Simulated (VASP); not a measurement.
# Tl15AgCl16 (a cell with a defect) in VASP: a series of runs, part 2 of 2

VASP 6.6.1. The steps go on from the part before.

## 3. Relaxation of the atoms, PBE

INCAR

```
SYSTEM = Tl15AgCl16
PREC = Accurate
ENCUT = 520
EDIFF = 1E-7
ISMEAR = -1
SIGMA = 0.01
LREAL = Auto
LASPH = .TRUE.
NELM = 60
ALGO = Normal
ISIF = 2
LWAVE = .FALSE.
LCHARG = .FALSE.
GGA = PE
IBRION = 2
NSW = 60
EDIFFG = -0.03
LUSENCCL = .FALSE.
```

KPOINTS

```
Automatic mesh
0
G
  2 2 2
  0 0 0
```

POSCAR

```
Tl15AgCl16
1.0
    0.0000000000      7.6680000000      7.6680000000
    7.6680000000      0.0000000000      7.6680000000
    7.6680000000      7.6680000000      0.0000000000
Ag Tl Cl
1 15 16
Direct
    0.0000000000      0.0000000000      0.0000000000
    0.5000000000      0.0000000000      0.0000000000
    0.0000000000      0.5000000000      0.0000000000
    0.0000000000      0.0000000000      0.5000000000
    0.2500000000      0.2500000000      0.2500000000
    0.5000000000      0.5000000000      0.0000000000
    0.5000000000      0.0000000000      0.5000000000
    0.7500000000      0.2500000000      0.2500000000
    0.0000000000      0.5000000000      0.5000000000
    0.2500000000      0.7500000000      0.2500000000
    0.2500000000      0.2500000000      0.7500000000
    0.5000000000      0.5000000000      0.5000000000
    0.7500000000      0.7500000000      0.2500000000
    0.7500000000      0.2500000000      0.7500000000
    0.2500000000      0.7500000000      0.7500000000
    0.7500000000      0.7500000000      0.7500000000
    0.1250000000      0.1250000000      0.1250000000
    0.6250000000      0.1250000000      0.1250000000
    0.1250000000      0.6250000000      0.1250000000
    0.1250000000      0.1250000000      0.6250000000
    0.3750000000      0.3750000000      0.3750000000
    0.6250000000      0.6250000000      0.1250000000
    0.6250000000      0.1250000000      0.6250000000
    0.8750000000      0.3750000000      0.3750000000
    0.1250000000      0.6250000000      0.6250000000
    0.3750000000      0.8750000000      0.3750000000
    0.3750000000      0.3750000000      0.8750000000
    0.6250000000      0.6250000000      0.6250000000
    0.8750000000      0.8750000000      0.3750000000
    0.8750000000      0.3750000000      0.8750000000
    0.3750000000      0.8750000000      0.8750000000
    0.8750000000      0.8750000000      0.8750000000
```

Potentials or basis: VASP PAW PBE potentials, release 64 (Ag, Tl_d, Cl).

Run with:

```bash
$ cat potpaw_PBE.64/Ag/POTCAR potpaw_PBE.64/Tl_d/POTCAR potpaw_PBE.64/Cl/POTCAR > POTCAR
$ mpirun -np 1 vasp_std > vasp.out
```

OUTCAR:

```text
SYSTEM = Tl15AgCl16
   PREC = Accurate
   ENCUT = 520
   EDIFF = 1E-7
   ISMEAR = -1
   LREAL = Auto
   LASPH = .TRUE.
   NELM = 60
   ISIF = 2
   GGA = PE
   IBRION = 2
   NSW = 60
   EDIFFG = -0.03

 ion  position               nearest neighbor table
   1  0.000  0.000  0.000-   8 3.83  10 3.83  11 3.83  13 3.83  14 3.83  15 3.83
   2  0.500  0.000  0.000-  18 3.32  31 3.32  22 3.32  23 3.32  26 3.32  27 3.32  17 3.32  32 3.32
                            11 3.83  13 3.83  14 3.83  16 3.83   5 3.83  10 3.83
   3  0.000  0.500  0.000-  19 3.32  30 3.32  22 3.32  24 3.32  25 3.32  27 3.32  17 3.32  32 3.32
                            11 3.83  13 3.83  15 3.83  16 3.83   5 3.83   8 3.83
   4  0.000  0.000  0.500-  20 3.32  29 3.32  23 3.32  24 3.32  25 3.32  26 3.32  17 3.32  32 3.32
                            10 3.83  14 3.83  15 3.83  16 3.83   5 3.83   8 3.83
[... 673 lines left out ...]
  free energy    TOTEN  =       -94.95972266 eV

  energy without entropy =      -94.95972266  energy(sigma->0) =      -94.95972266

 E-fermi :   2.8788     XC(G=0):  -9.1077

 val. band max:        2.6356042459   @ k =   0.0000   0.0000   0.0000
 cond. band min:       4.7721269323   @ k =   0.0000   0.0000   0.0000
 fundamental gap:      2.1365226864
 Fermi energy:         2.8787945956

 k-point     1 :       0.0000    0.0000    0.0000
  band No.  band energies     occupation
      1     -11.1641      2.00000
      2     -10.9195      2.00000
      3     -10.9195      2.00000
      4     -10.9195      2.00000
      5     -10.8901      2.00000
      6     -10.8644      2.00000
[... 511 lines left out ...]
    170       6.4122      0.00000
    171       6.4122      0.00000
 [bands above 171 left out]

------------------------ aborting loop because EDIFF is reached ----------------------------------------

  FORCE on cell =-STRESS in cart. coord.  units (eV):
  Direction    XX          YY          ZZ          XY          YZ          ZX
  --------------------------------------------------------------------------------------
  -------------------------------------------------------------------------------------
  Total        4.2249482      4.2249482      4.2249482      0.0000000      0.0000000      0.0000000
  in kB        7.5068142      7.5068142      7.5068142      0.0000000      0.0000000      0.0000000
  external PRESSURE =       7.5068142 kB  Pullay stress =       0.0000000 kB
[... 47 lines left out ...]
  FREE ENERGIE OF THE ION-ELECTRON SYSTEM (eV)
  ---------------------------------------------------
  free  energy   TOTEN  =       -94.9597226618 eV

  energy  without entropy=      -94.9597226618  energy(sigma->0) =      -94.95972266

 reached required accuracy - stopping structural energy minimisation
```

CONTCAR:

```text
Tl15AgCl16
    1.000000000000000
     0.0000000000000000    7.6680000000000001    7.6680000000000001
     7.6680000000000001    0.0000000000000000    7.6680000000000001
     7.6680000000000001    7.6680000000000001    0.0000000000000000
  Ag              Tl              Cl
     1    15    16
Direct
     0.0000000000000000    0.0000000000000000    0.0000000000000000
     0.5000000000000000    0.0000000000000000    0.0000000000000000
     0.0000000000000000    0.5000000000000000    0.0000000000000000
     0.0000000000000000    0.0000000000000000    0.5000000000000000
     0.2500000000000000    0.2500000000000000    0.2500000000000000
     0.5000000000000000    0.5000000000000000    0.0000000000000000
[... 24 lines left out ...]
     0.3548136383974729    0.8817287872008425    0.8817287872008425
     0.8817287872008425    0.8817287872008425    0.8817287872008425

  0.00000000E+00  0.00000000E+00  0.00000000E+00
  0.00000000E+00  0.00000000E+00  0.00000000E+00
  0.00000000E+00  0.00000000E+00  0.00000000E+00
  0.00000000E+00  0.00000000E+00  0.00000000E+00
  0.00000000E+00  0.00000000E+00  0.00000000E+00
  0.00000000E+00  0.00000000E+00  0.00000000E+00
[... 24 lines left out ...]
  0.00000000E+00  0.00000000E+00  0.00000000E+00
  0.00000000E+00  0.00000000E+00  0.00000000E+00
```

It took 8.1 min on 1 × NVIDIA H100 80GB with 1 thread of AMD EPYC 7R13 (Zen 3), shared host; peak memory 1.9 GiB.

Results:

```
Free energy                  : -94.9597 eV
Energy gained by relaxing    : 6.7 meV/atom
Ionic steps                  : 7
Pressure after relaxing      : 0.8 GPa
Largest force after relaxing : 0.025 eV/Å
Band gap on the k mesh       : 2.14 eV
```

Forces on the atoms (eV/Å):
```
Ag   0.000  0.000  0.000
Tl   0.000  0.000  0.000
Tl   0.000  0.000  0.000
Tl   0.000  0.000  0.000
Tl   0.000  0.000  0.000
Tl   0.000  0.000  0.000
Tl   0.000  0.000  0.000
Tl  -0.025  0.000  0.000
Tl   0.000  0.000  0.000
Tl   0.000 -0.025  0.000
Tl   0.000  0.000 -0.025
Tl   0.000  0.000  0.000
Tl   0.000  0.000  0.025
Tl   0.000  0.025  0.000
Tl   0.025  0.000  0.000
Tl   0.000  0.000  0.000
Cl   0.012  0.012  0.012
Cl   0.012 -0.012 -0.012
Cl  -0.012  0.012 -0.012
Cl  -0.012 -0.012  0.012
Cl  -0.002 -0.002 -0.002
Cl  -0.002 -0.002  0.002
Cl  -0.002  0.002 -0.002
Cl  -0.002  0.002  0.002
Cl   0.002 -0.002 -0.002
Cl   0.002 -0.002  0.002
Cl   0.002  0.002 -0.002
Cl   0.002  0.002  0.002
Cl   0.012  0.012 -0.012
Cl   0.012 -0.012  0.012
Cl  -0.012  0.012  0.012
Cl  -0.012 -0.012 -0.012
```

The path:
| step | energy change (eV) | largest force (eV/Å) | pressure (GPa) |
| --- | --- | --- | --- |
| 1 | 0.0000 | 0.2718 | 0.74 |
| 2 | -0.0287 | 0.2498 | 0.73 |
| 3 | -0.0999 | 0.1775 | 0.70 |
| 4 | -0.1745 | 0.1125 | 0.68 |
| 5 | -0.1783 | 0.1287 | 0.69 |
| 6 | -0.1982 | 0.0849 | 0.71 |
| 7 | -0.2153 | 0.0253 | 0.75 |

Final structure:
```
CELL_PARAMETERS angstrom
0.00000 7.66800 7.66800
7.66800 0.00000 7.66800
7.66800 7.66800 0.00000
ATOMIC_POSITIONS crystal
Ag 0.00000 0.00000 0.00000
Tl 0.50000 0.00000 0.00000
Tl 0.00000 0.50000 0.00000
Tl 0.00000 0.00000 0.50000
Tl 0.25000 0.25000 0.25000
Tl 0.50000 0.50000 0.00000
Tl 0.50000 0.00000 0.50000
Tl 0.75461 0.24539 0.24539
Tl 0.00000 0.50000 0.50000
Tl 0.24539 0.75461 0.24539
Tl 0.24539 0.24539 0.75461
Tl 0.50000 0.50000 0.50000
Tl 0.75461 0.75461 0.24539
Tl 0.75461 0.24539 0.75461
Tl 0.24539 0.75461 0.75461
Tl 0.75000 0.75000 0.75000
Cl 0.11827 0.11827 0.11827
Cl 0.64519 0.11827 0.11827
Cl 0.11827 0.64519 0.11827
Cl 0.11827 0.11827 0.64519
Cl 0.37240 0.37240 0.37240
Cl 0.62760 0.62760 0.11721
Cl 0.62760 0.11721 0.62760
Cl 0.88279 0.37240 0.37240
Cl 0.11721 0.62760 0.62760
Cl 0.37240 0.88279 0.37240
Cl 0.37240 0.37240 0.88279
Cl 0.62760 0.62760 0.62760
Cl 0.88173 0.88173 0.35481
Cl 0.88173 0.35481 0.88173
Cl 0.35481 0.88173 0.88173
Cl 0.88173 0.88173 0.88173
```

Caveat: spin-orbit coupling is left out, which moves the levels of the heavy elements.
